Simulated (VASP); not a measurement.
# Cs3CdBr5 (I4/mcm) in VASP: settings compared, part 2 of 2

VASP 6.6.1. The steps go on from the part before.

**4. Single point, r2SCAN**

File POSCAR:

```
Cs3CdBr5
1.0
   -4.8164614449      4.8164614449      7.9905265053
    4.8164614449     -4.8164614449      7.9905265053
    4.8164614449      4.8164614449     -7.9905265053
Cs Cd Br
6 2 10
Direct
    0.1565866426      0.6565866426      0.8131732852
    0.8434133574      0.3434133574      0.1868267148
    0.6565866426      0.8434133574      0.5000000000
    0.3434133574      0.1565866426      0.5000000000
    0.7500000000      0.7500000000      0.0000000000
    0.2500000000      0.2500000000      0.0000000000
    0.2500000000      0.7500000000      0.5000000000
    0.7500000000      0.2500000000      0.5000000000
    0.8023425778      0.3023425778      0.8027037190
    0.4996388588      0.9996388588      0.1972962810
    0.3023425778      0.4996388588      0.5000000000
    0.9996388588      0.8023425778      0.5000000000
    0.1976574222      0.6976574222      0.1972962810
    0.5003611412      0.0003611412      0.8027037190
    0.6976574222      0.5003611412      0.5000000000
    0.0003611412      0.1976574222      0.5000000000
    0.0000000000      0.0000000000      0.0000000000
    0.5000000000      0.5000000000      0.0000000000
```

File INCAR.step1:

```
SYSTEM = Cs3CdBr5
PREC     = Accurate       ! precision mode
ENCUT    = 520            ! plane-wave cutoff, eV
ISMEAR   = -1             ! smearing method
SIGMA    = 0.02           ! smearing width, eV
LREAL    = Auto         
LASPH    = .True.         ! aspherical terms in the spheres
NELM     = 100            ! most SCF steps
NBANDS   = 89             ! bands
GGA      = PE             ! functional
ALGO     = Normal         ! electronic algorithm
EDIFF    = 1E-4           ! SCF threshold, eV
LWAVE    = .True.         ! write WAVECAR
LCHARG   = .False.        ! write CHGCAR
LUSENCCL = .False.
```

File INCAR.step2:

```
SYSTEM = Cs3CdBr5
PREC     = Accurate       ! precision mode
ENCUT    = 520            ! plane-wave cutoff, eV
EDIFF    = 1E-6           ! SCF threshold, eV
ISMEAR   = -1             ! smearing method
SIGMA    = 0.02           ! smearing width, eV
LREAL    = Auto         
LASPH    = .True.         ! aspherical terms in the spheres
NELM     = 100            ! most SCF steps
ALGO     = Normal         ! electronic algorithm
ISIF     = 2              ! what is computed and relaxed
LWAVE    = .False.        ! write WAVECAR
LCHARG   = .True.         ! write CHGCAR
METAGGA  = R2SCAN         ! meta-GGA
LMIXTAU  = .True.       
LELF     = .True.         ! ELF
LVHAR    = .True.       
NBANDS   = 89             ! bands
ISTART   = 1            
LUSENCCL = .False.
```

File KPOINTS:

```
Automatic mesh
0
Gamma
  4 4 4
  0 0 0
```

On the command line:

```bash
$ cat potpaw_PBE.64/Cs_sv/POTCAR potpaw_PBE.64/Cd/POTCAR potpaw_PBE.64/Br/POTCAR > POTCAR
$ cp INCAR.step1 INCAR
$ mpirun -np 1 vasp_std > vasp.out
$ cp INCAR.step2 INCAR
$ mpirun -np 1 vasp_std > vasp.out
```

Wall time 5.9 min (1 × NVIDIA H100 80GB with 1 thread of AMD EPYC 7R13 (Zen 3), shared host); peak memory 2.2 GiB.

It converged, with:

```yaml
Free_energy: -354.1205 eV
Pressure: 0.1 GPa
Largest_force: 0.024 eV/Å
Band_gap_on_the_k_mesh: 3.67 eV (least direct gap 3.68 eV)
```

Forces on the atoms (eV/Å):
```
Cs  -0.002 -0.002  0.000
Cs   0.002  0.002  0.000
Cs   0.002 -0.002  0.000
Cs  -0.002  0.002  0.000
Cs   0.000  0.000  0.000
Cs   0.000  0.000  0.000
Cd   0.000  0.000  0.000
Cd   0.000  0.000  0.000
Br   0.015  0.015 -0.012
Br  -0.015 -0.015 -0.012
Br  -0.015  0.015 -0.012
Br   0.015 -0.015 -0.012
Br  -0.015 -0.015  0.012
Br   0.015  0.015  0.012
Br   0.015 -0.015  0.012
Br  -0.015  0.015  0.012
Br   0.000  0.000  0.000
Br   0.000  0.000  0.000
```

Levels at points of the mesh, in eV from the valence-band top:
```tsv
k point	band 70	band 71	band 72	band 73	band 74	band 75	band 76	band 77	band 78	band 79
(0.00, 0.00, 0.00)	-0.26	-0.13	-0.07	-0.01	-0.01	3.67	4.54	6.03	6.03	6.10
(0.50, 0.00, 0.00)	-0.14	-0.13	-0.13	-0.11	-0.11	4.30	4.30	5.81	5.81	5.94
(0.50, 0.50, 0.00)	-0.24	-0.15	-0.08	-0.01	0.00	4.28	4.33	5.61	5.75	6.08
(0.50, 0.50, 0.50)	-0.20	-0.20	-0.04	-0.04	0.00	4.28	4.48	5.38	6.03	6.03
```

Caveat: the PAW data sets were made with another functional, which shifts forces and pressure a little; spin-orbit coupling is left out, which moves the levels of the heavy elements.

**5. Single point, r2SCAN**

POSCAR is that of step 4.

File INCAR.step1:

```
SYSTEM = Cs3CdBr5
PREC = Accurate ; ENCUT = 520
ISMEAR = 0 ; SIGMA = 0.01
LREAL = Auto ; LASPH = .TRUE.
NELM = 100 ; NBANDS = 89
GGA = PE ; ALGO = Normal
EDIFF = 1E-4 ; LWAVE = .TRUE.
LCHARG = .FALSE. ; LUSENCCL = .FALSE.
```

File INCAR.step2:

```
SYSTEM = Cs3CdBr5
PREC = Accurate ; ENCUT = 520
EDIFF = 1E-7 ; ISMEAR = 0
SIGMA = 0.01 ; LREAL = Auto
LASPH = .TRUE. ; NELM = 100
ALGO = Normal ; ISIF = 2
LWAVE = .FALSE. ; LCHARG = .FALSE.
METAGGA = R2SCAN ; LMIXTAU = .TRUE.
NBANDS = 89 ; ISTART = 1
LUSENCCL = .FALSE.
```

File KPOINTS:

```
Automatic mesh
0
G
  4 4 4
  0 0 0
```

On the command line:

```bash
$ cat potpaw_PBE.64/Cs_sv/POTCAR potpaw_PBE.64/Cd/POTCAR potpaw_PBE.64/Br/POTCAR > POTCAR
$ cp INCAR.step1 INCAR
$ mpirun -np 1 vasp_std > vasp.out
$ cp INCAR.step2 INCAR
$ mpirun -np 1 vasp_std > vasp.out
```

Run time: 7.3 min. Hardware: 1 × NVIDIA H100 80GB with 1 thread of AMD EPYC 7R13 (Zen 3), shared host; peak memory 2.2 GiB.

It converged, with:

```yaml
Free_energy: -354.1205 eV
Pressure: 0.1 GPa
Largest_force: 0.024 eV/Å
Band_gap_on_the_k_mesh: 3.67 eV (least direct gap 3.68 eV)
```

Forces on the atoms (eV/Å):
```
Cs  -0.002 -0.002  0.000
Cs   0.002  0.002  0.000
Cs   0.002 -0.002  0.000
Cs  -0.002  0.002  0.000
Cs   0.000  0.000  0.000
Cs   0.000  0.000  0.000
Cd   0.000  0.000  0.000
Cd   0.000  0.000  0.000
Br   0.015  0.015 -0.012
Br  -0.015 -0.015 -0.012
Br  -0.015  0.015 -0.012
Br   0.015 -0.015 -0.012
Br  -0.015 -0.015  0.012
Br   0.015  0.015  0.012
Br   0.015 -0.015  0.012
Br  -0.015  0.015  0.012
Br   0.000  0.000  0.000
Br   0.000  0.000  0.000
```

Levels at points of the mesh, in eV from the valence-band top:
| k point | band 70 | band 71 | band 72 | band 73 | band 74 | band 75 | band 76 | band 77 | band 78 | band 79 |
| --- | --- | --- | --- | --- | --- | --- | --- | --- | --- | --- |
| (0.00, 0.00, 0.00) | -0.26 | -0.13 | -0.07 | -0.01 | -0.01 | 3.67 | 4.54 | 6.03 | 6.03 | 6.10 |
| (0.50, 0.00, 0.00) | -0.14 | -0.13 | -0.13 | -0.11 | -0.11 | 4.30 | 4.30 | 5.81 | 5.81 | 5.94 |
| (0.50, 0.50, 0.00) | -0.24 | -0.15 | -0.08 | -0.01 | 0.00 | 4.28 | 4.33 | 5.61 | 5.75 | 6.08 |
| (0.50, 0.50, 0.50) | -0.20 | -0.20 | -0.04 | -0.04 | 0.00 | 4.28 | 4.48 | 5.38 | 6.03 | 6.03 |

Caveat: the PAW data sets were made with another functional, which shifts forces and pressure a little; spin-orbit coupling is left out, which moves the levels of the heavy elements. A k mesh can miss the band edges.

**6. Summary**

| level | cell | smearing | gap on the mesh (eV) | pressure (GPa) | largest force (eV/Å) |
| --- | --- | --- | --- | --- | --- |
| PBE | a = 10.500 Å, angles 125.4, 125.4, 80.9°, 18 atoms, atomic positions A | fermi-dirac 0.02 eV | 3.12 | 0.8 | 0.11 |
| PBE | a = 10.686 Å, angles 125.0, 125.0, 81.6°, 18 atoms, atomic positions B | fermi-dirac 0.02 eV | 3.05 | 0.1 | 0.04 |
| r2SCAN | a = 10.500 Å, angles 125.4, 125.4, 80.9°, 18 atoms, atomic positions A | fermi-dirac 0.02 eV | 3.67 | 0.1 | 0.02 |
| r2SCAN | a = 10.500 Å, angles 125.4, 125.4, 80.9°, 18 atoms, atomic positions A | gaussian 0.01 eV | 3.67 | 0.1 | 0.02 |

Alike in all rows: task single point; potentials or basis VASP PAW PBE potentials, release 64 (Cs_sv, Cd, Br); no spin polarisation; k mesh 4 × 4 × 4; cutoff (eV) 520.

On the cell as given the gap runs from 3.12 eV (PBE) to 3.67 eV (r2SCAN). The pressure there spans 0.1 GPa (r2SCAN) to 0.8 GPa (PBE); a positive pressure means that this level wants a larger cell, a negative one a smaller.

Caveats: spin-orbit coupling is left out, which moves the levels of the heavy elements; the PAW data sets were made with another functional, which shifts forces and pressure a little (at least some runs).

Total energies depend on the potentials used, so only differences within one code and one set of settings carry meaning.
